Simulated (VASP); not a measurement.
# MgBeS3 (P3m1) in VASP: notebook, part 2 of 2

VASP 6.6.1.

### Step 3. Relaxation of shape and atoms at fixed volume, PBE (17.58 Å³/atom)

This run uses another cell than the first one, of 17.58 Å³/atom.

INCAR reads:

```
SYSTEM = MgBeS3
  ALGO = Normal
  EDIFF = 1E-7
  EDIFFG = -0.01
  ENCUT = 600
  GGA = PE
  GGA_COMPAT = .FALSE.
  IBRION = 2
  ISIF = 4
  ISMEAR = 0
  LASPH = .TRUE.
  LCHARG = .FALSE.
  LREAL = .FALSE.
  LWAVE = .FALSE.
  NELM = 120
  NELMIN = 4
  NSW = 50
  PREC = Accurate
  SIGMA = 0.02
```

KPOINTS reads:

```
k-points
0
G
  12 12 4
  0 0 0
```

POSCAR reads:

```
MgBeS3
1.0
    3.7080744858      0.0000000000      0.0000000000
   -1.8540372429      3.2112867039      0.0000000000
    0.0000000000      0.0000000000      7.3834700389
Mg Be S
1 1 3
Direct
    0.6666666667      0.3333333333      0.2089673287
    0.3333333333      0.6666666667      0.6449886054
    0.3333333333      0.6666666667      0.3791798869
    0.0000000000      0.0000000000      0.0201103841
    0.0000000000      0.0000000000      0.7367537949
```

Potentials or basis: VASP PAW PBE potentials, release 64 (Mg, Be, S).

The run is started by

```bash
cat potpaw_PBE.64/Mg/POTCAR potpaw_PBE.64/Be/POTCAR potpaw_PBE.64/S/POTCAR > POTCAR
mpirun -np 1 vasp_std > vasp.out
```

OUTCAR:

```text
SYSTEM = MgBeS3
   EDIFF = 1E-7
   EDIFFG = -0.01
   ENCUT = 600
   GGA = PE
   IBRION = 2
   ISIF = 4
   ISMEAR = 0
   LASPH = .TRUE.
   LREAL = .FALSE.
   NELM = 120
   NELMIN = 4
   NSW = 50
   PREC = Accurate

 ion  position               nearest neighbor table
   1  0.667  0.333  0.209-   3 2.48   3 2.48   3 2.48   4 2.55   4 2.55   4 2.55
   2  0.333  0.667  0.645-   3 1.96   5 2.25   5 2.25   5 2.25
   3  0.333  0.667  0.379-   2 1.96   1 2.48   1 2.48   1 2.48
   4  0.000  0.000  0.020-   5 2.09   1 2.55   1 2.55   1 2.55
   5  0.000  0.000  0.737-   4 2.09   2 2.25   2 2.25   2 2.25

  LATTYP: Found a hexagonal cell.
 ALAT       =     3.7080744858
 C/A-ratio  =     1.9911870884

  Lattice vectors:

 A1 = (   3.7080744858,   0.0000000000,   0.0000000000)
 A2 = (  -1.8540372429,   3.2112867039,   0.0000000000)
 A3 = (   0.0000000000,   0.0000000000,   7.3834700389)

Analysis of symmetry for initial positions (statically):
=====================================================================
 Subroutine PRICEL returns:
 Original cell was already a primitive cell.

 Routine SETGRP: Setting up the symmetry group for a
[... 369 lines left out ...]
--------------------------------------- Ionic step        6  -------------------------------------------

 number of electron      21.9999996 magnetization

 Free energy of the ion-electron system (eV)
  ---------------------------------------------------
  ext. energy  EPLUGINS =         0.00000000
  ---------------------------------------------------
  free energy    TOTEN  =       -21.75442817 eV

  energy without entropy =      -21.75442817  energy(sigma->0) =      -21.75442817

 E-fermi :   4.2853     XC(G=0):  -9.4032

 val. band max:        4.1803706031   @ k =   0.0000   0.0000   0.5000
 cond. band min:       5.6350510933   @ k =   0.0000   0.0000   0.5000
 fundamental gap:      1.4546804902
 Fermi energy:         4.2852955838

 k-point     1 :       0.0000    0.0000    0.0000
  band No.  band energies     occupation
      1     -11.3443      2.00000
      2      -8.1861      2.00000
      3      -7.7726      2.00000
      4      -1.2981      2.00000
      5       0.3361      2.00000
      6       1.0343      2.00000
      7       1.0343      2.00000
      8       3.6619      2.00000
      9       3.6619      2.00000
     10       3.6990      2.00000
     11       3.6990      2.00000
     12       6.2911      0.00000
     13       7.0933      0.00000
     14       8.8435      0.00000
[... 401 lines left out ...]
      2      -8.3653      2.00000
      3      -7.1919      2.00000
      4      -1.8883      2.00000
      5       0.0206      2.00000
      6       0.7788      2.00000
      7       1.1462      2.00000
      8       2.4116      2.00000
      9       3.0880      2.00000
     10       3.2836      2.00000
     11       3.9176      2.00000
     12       6.4016      0.00000
     13       7.2833      0.00000
     14       8.8443      0.00000
     15       9.4298      0.00000

 [... further k-points ...]

------------------------ aborting loop because EDIFF is reached ----------------------------------------

  FORCE on cell =-STRESS in cart. coord.  units (eV):
  Direction    XX          YY          ZZ          XY          YZ          ZX
  --------------------------------------------------------------------------------------
  -------------------------------------------------------------------------------------
  Total        1.0662255      1.0662255      1.0650159      0.0000000      0.0000000      0.0000000
  in kB       19.4299468     19.4299468     19.4079028      0.0000000      0.0000000      0.0000000
  external PRESSURE =      19.4225988 kB  Pullay stress =       0.0000000 kB
[... 20 lines left out ...]
  FREE ENERGIE OF THE ION-ELECTRON SYSTEM (eV)
  ---------------------------------------------------
  free  energy   TOTEN  =       -21.7544281655 eV

  energy  without entropy=      -21.7544281655  energy(sigma->0) =      -21.75442817

 reached required accuracy - stopping structural energy minimisation
```

OSZICAR:

```text
N       E                     dE             d eps       ncg     rms          rms(c)
DAV:   1     0.103052699559E+03    0.10305E+03   -0.10080E+04  2070   0.138E+03
DAV:   2    -0.145231022706E+02   -0.11758E+03   -0.11538E+03  2733   0.208E+02
[... 49 lines left out ...]
       N       E                     dE             d eps       ncg     rms          rms(c)
DAV:   1    -0.217544177349E+02   -0.28615E-04   -0.45442E-03  2084   0.395E-01    0.664E-02
DAV:   2    -0.217544320305E+02   -0.14296E-04   -0.24063E-04  2945   0.114E-01    0.155E-02
DAV:   3    -0.217544288952E+02    0.31353E-05   -0.60262E-06  2833   0.195E-02    0.121E-02
DAV:   4    -0.217544281042E+02    0.79100E-06   -0.34793E-06  2903   0.120E-02    0.496E-03
DAV:   5    -0.217544281655E+02   -0.61298E-07   -0.35033E-07  2700   0.454E-03
   6 F= -.21754428E+02 E0= -.21754428E+02  d E =-.390260E-04
```

It took 6.2 min on 1 thread of Oxide Virtual Turin-like, shared host; peak memory 0.27 GiB.

Results:

| Property | Result |
| --- | --- |
| Free energy | -21.7544 eV |
| Energy gained by relaxing | 0.3 meV/atom |
| Ionic steps | 6 |
| Pressure after relaxing | 1.9 GPa |
| Band gap on the k mesh | 1.45 eV |

Forces on the atoms (eV/Å):
```
Mg   0.000  0.000  0.002
Be   0.000  0.000  0.001
S    0.000  0.000  0.001
S    0.000  0.000 -0.002
S    0.000  0.000 -0.002
```

The path:
```
step  energy change (eV)  largest force (eV/Å)  pressure (GPa)  volume (Å³)
   1              0.0000                0.1318            2.16        87.92
   2             -0.0007                0.1344            1.85        87.92
   3             -0.0012                0.0682            1.97        87.92
   4             -0.0015                0.0323            1.96        87.92
   5             -0.0015                0.0290            1.96        87.92
   6             -0.0016                0.0024            1.94        87.92
```

Final structure:
```
Mg Be S
1.0
     3.70103    0.00000    0.00000
    -1.85051    3.20518    0.00000
     0.00000    0.00000    7.41162
Mg Be S
1 1 3
Direct
  0.66667 0.33333 0.20862
  0.33333 0.66667 0.64578
  0.33333 0.66667 0.37944
  0.00000 0.00000 0.01956
  0.00000 0.00000 0.73660
```

Levels at points of the mesh, in eV from the valence-band top:
| k point | band 7 | band 8 | band 9 | band 10 | band 11 | band 12 | band 13 | band 14 | band 15 |
| --- | --- | --- | --- | --- | --- | --- | --- | --- | --- |
| (0.00, 0.00, 0.00) | -3.15 | -0.52 | -0.52 | -0.48 | -0.48 | 2.11 | 2.91 | 4.66 | 4.66 |
| (0.50, 0.00, 0.00) | -4.07 | -2.88 | -1.93 | -1.33 | -1.04 | 1.75 | 2.73 | 4.61 | 5.10 |
| (0.00, 0.00, 0.50) | -2.23 | -0.97 | -0.97 | 0.00 | 0.00 | 1.45 | 2.34 | 4.45 | 4.45 |
| (0.50, 0.00, 0.50) | -4.02 | -3.00 | -2.70 | -1.93 | -0.33 | 2.35 | 2.75 | 4.90 | 5.13 |

A k mesh can miss the band edges.

### Step 4. Relaxation of cell and atoms, PBE

INCAR reads:

```
PREC = Accurate
ENCUT = 600
EDIFF = 1E-7
ISMEAR = 0
SIGMA = 0.01
LREAL = F
LASPH = T
NELM = 120
ALGO = Normal
ISIF = 3
LWAVE = F
LCHARG = F
GGA = PE
IBRION = 2
NSW = 80
EDIFFG = -0.001
GGA_COMPAT = F
NELMIN = 4
```

KPOINTS reads:

```
Automatic mesh
0
Gamma
  12 12 4
```

POSCAR, as its differences from that of step 3:

```diff
@@ -2,5 +2,5 @@
 1.0
-    3.7080744858      0.0000000000      0.0000000000
-   -1.8540372429      3.2112867039      0.0000000000
-    0.0000000000      0.0000000000      7.3834700389
+    3.7459145941      0.0000000000      0.0000000000
+   -1.8729572970      3.2440571989      0.0000000000
+    0.0000000000      0.0000000000      7.4588167739
 Mg Be S
```

The run is started by

```bash
cat potpaw_PBE.64/Mg/POTCAR potpaw_PBE.64/Be/POTCAR potpaw_PBE.64/S/POTCAR > POTCAR
mpirun -np 1 vasp_std > vasp.out
```

Wall time 8 min (1 thread of Oxide Virtual Turin-like, shared host); peak memory 0.28 GiB.

Results (log left out):

```yaml
Free_energy: -21.7697 eV
Relaxed_volume: 18.10 Å³/atom
Relaxed_cell: a = 3.744 Å, b = 3.744 Å, c = 7.454 Å, α = 90.00°, β = 90.00°, γ = 120.00°
Space_group_after_relaxing_to_0.1_Å: P3m1 (No. 156)
Energy_gained_by_relaxing: 0.1 meV/atom
Ionic_steps: 9
Pressure_after_relaxing: 0.0 GPa
Band_gap_on_the_k_mesh: 1.49 eV
```

The path:
| step | energy change (eV) | largest force (eV/Å) | pressure (GPa) | volume (Å³) |
| --- | --- | --- | --- | --- |
| 1 | 0.0000 | 0.0915 | -0.18 | 90.64 |
| 2 | -0.0001 | 0.0612 | 0.15 | 90.38 |
| 3 | -0.0003 | 0.0218 | 0.00 | 90.49 |
| 4 | -0.0004 | 0.0063 | 0.00 | 90.48 |
| 5 | -0.0004 | 0.0065 | 0.00 | 90.48 |
| 6 | -0.0004 | 0.0033 | 0.00 | 90.48 |
| 7 | -0.0004 | 0.0027 | 0.00 | 90.48 |
| 8 | -0.0004 | 0.0015 | 0.00 | 90.48 |
| 9 | -0.0004 | 0.0005 | 0.00 | 90.48 |

Final structure:
```
CELL_PARAMETERS angstrom
3.74386 0.00000 0.00000
-1.87193 3.24228 0.00000
0.00000 0.00000 7.45363
ATOMIC_POSITIONS crystal
Mg 0.66667 0.33333 0.20896
Be 0.33333 0.66667 0.64496
S 0.33333 0.66667 0.37902
S 0.00000 0.00000 0.01982
S 0.00000 0.00000 0.73724
```

Levels at points of the mesh, in eV from the valence-band top:
```csv
k point,band 9,band 10,band 11,band 12,band 13,band 14
"(0.00, 0.00, 0.00)",-0.52,-0.45,-0.45,2.10,2.91,4.70
"(0.50, 0.00, 0.00)",-1.84,-1.27,-1.01,1.79,2.80,4.62
"(0.00, 0.00, 0.50)",-0.94,0.00,0.00,1.49,2.30,4.50
"(0.50, 0.00, 0.50)",-2.59,-1.87,-0.29,2.39,2.79,4.87
```

A k mesh can miss the band edges.

### Step 5. Summary

| task | cell | k mesh | smearing | gap on the mesh (eV) | pressure (GPa) |
| --- | --- | --- | --- | --- | --- |
| single point | a = 3.749, b = 3.749, c = 7.459 Å, angles 90.0, 90.0, 120.0°, 5 atoms, atomic positions A | 6 × 6 × 4 | gaussian 0.1 eV | 1.47 | -0.3 |
| relaxation of shape and atoms at fixed volume | relaxed from a = 3.708, b = 3.708, c = 7.383 Å, angles 90.0, 90.0, 120.0°, 5 atoms, atomic positions B | 12 × 12 × 4 | gaussian 0.02 eV | 1.45 | 1.9 |
| relaxation of cell and atoms | relaxed from a = 3.746, b = 3.746, c = 7.459 Å, angles 90.0, 90.0, 120.0°, 5 atoms, atomic positions B | 12 × 12 × 4 | gaussian 0.01 eV | 1.49 | 0.0 |

Alike in all rows: level PBE; potentials or basis VASP PAW PBE potentials, release 64 (Mg, Be, S); no spin polarisation; cutoff (eV) 600.

Total energies depend on the potentials used, so only differences within one code and one set of settings carry meaning.
